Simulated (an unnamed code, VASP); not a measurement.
**BN: VASP beside the unnamed code**

```xyz
2
Lattice="0.0000 2.2356 2.2356 2.2356 0.0000 2.2356 2.2356 2.2356 0.0000" Properties=species:S:1:pos:R:3 pbc="T T T"
B     3.3533    3.3533    3.3533
N     0.0000    0.0000    0.0000
```

Alike in both runs: task relaxation of cell and atoms; functional PBE; k mesh 8 × 8 × 8; occupations gaussian, width 0.1 eV; no spin polarisation.

|  | VASP | unnamed code |
| --- | --- | --- |
| version | VASP 6.6.1 | unnamed code |
| potentials or method | VASP PAW PBE potentials, release 64 (B, N), cutoff 600 eV | scalar-relativistic, plane waves, PAW |
| valence electrons in the cell | 8 | 8 |

|  | VASP | unnamed code | unnamed code less VASP |
| --- | --- | --- | --- |
| gap on the k mesh at the Fermi level, each at its own relaxed structure (eV) | 4.45 | 4.46 | +0.016 |
| relaxed volume (Å³/atom) | 5.96 | 5.95 | -0.011 |
| relaxed cell length with the largest relative difference (Å) | 2.565 | 2.563 | -0.0015 |

Noted on VASP's run: the volume moved by over 15 %.

Time and hardware:

- unnamed code: 5.9 s of wall time on 1 thread of an Arm Neoverse V2, started by `dft run input.yaml --threads 1 --pin off --max-ram 2560MiB --backend cpu --events-out ev --progress --plain --runs-dir out`.

Each run was timed once on a shared host, so it is rough. The unnamed code's time covers its whole relaxation, of 9 steps. The unnamed code was a development build.
